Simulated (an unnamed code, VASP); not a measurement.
**TiAl in VASP and in the unnamed code**

The input INCAR:

```
SYSTEM = TiAl
  ALGO = Fast
  EDIFF = 1E-6
  ENCUT = 520
  ISIF = 2
  ISMEAR = 0
  LASPH = .TRUE.
  LCHARG = .FALSE.
  LREAL = .FALSE.
  LWAVE = .FALSE.
  NBANDS = 14
  NELM = 80
  PREC = Accurate
  SIGMA = 0.15
```

KPOINTS

```
k-points
0
G
  16 16 16
  0 0 0
```

Contents of POSCAR:

```
TiAl
1.0
    3.2140734721      0.0000000000      0.0000000000
    0.0000000000      3.2140734721      0.0000000000
    0.0000000000      0.0000000000      3.0401920973
Ti Al
1 1
Direct
    0.0000000000      0.0000000000      0.0000000000
    0.5000000000      0.5000000000      0.5000000000
```

Input for the unnamed code:

```yaml
crystal:
  lattice:
    - [3.2140734721, 0.0, 0.0]
    - [0.0, 3.2140734721, 0.0]
    - [0.0, 0.0, 3.0401920973]
  atoms:
    - { symbol: Ti, position: [0.0, 0.0, 0.0] }
    - { symbol: Al, position: [0.5, 0.5, 0.5] }
basis:
  ecutwfc: 520.0
kpoints:
  mp_grid: { grid: [16, 16, 16] }
hamiltonian:
  xc: lda
  pseudopotentials: { kind: paw, paw: { folder: soft_1 } }
scf:
  occupations: { method: gaussian, width: 0.15 }
output:
  forces: true
  stress: true
  eigenvalues: true
```

Alike in both runs: task single point; functional LDA; k mesh 16 × 16 × 16; occupations gaussian, width 0.15 eV; no spin polarisation.

|  | VASP | unnamed code |
| --- | --- | --- |
| version | VASP 6.6.1 | unnamed code |
| potentials or method | VASP PAW LDA potentials, release 64 (Ti_sv, Al) | scalar-relativistic, plane waves, PAW |
| plane-wave cutoff (eV) | 520 | 520 |
| valence electrons in the cell | 15 | 15 |

```csv
,VASP,unnamed code,unnamed code less VASP
gap on the k mesh at the Fermi level (eV),none,none,-
pressure (GPa),-3.2,-3.3,-0.18
"traceless stress, the component that is largest in VASP (GPa)",-1.29,-1.28,+0.013
```

The unnamed code warns that its potentials were made for another functional, while VASP's fit it. LDA's correlation is that of Perdew and Zunger in VASP and of Perdew and Wang (1992) in the unnamed code. A gap of «none» marks a metal or a gap that the smearing closes.

Time and hardware:

- unnamed code: 4.1 s of wall time on 1 thread of an AMD EPYC 9R45 (Zen 5), started by `dft run input.yaml --threads 1 --pin off --max-ram 2048MiB --backend cpu --events-out ev --progress --plain --runs-dir out`.

Each time is that of a single run on a shared host, so it is rough. A time includes anything else that the run computed. The unnamed code was a development build. These times show the scale of the cost.
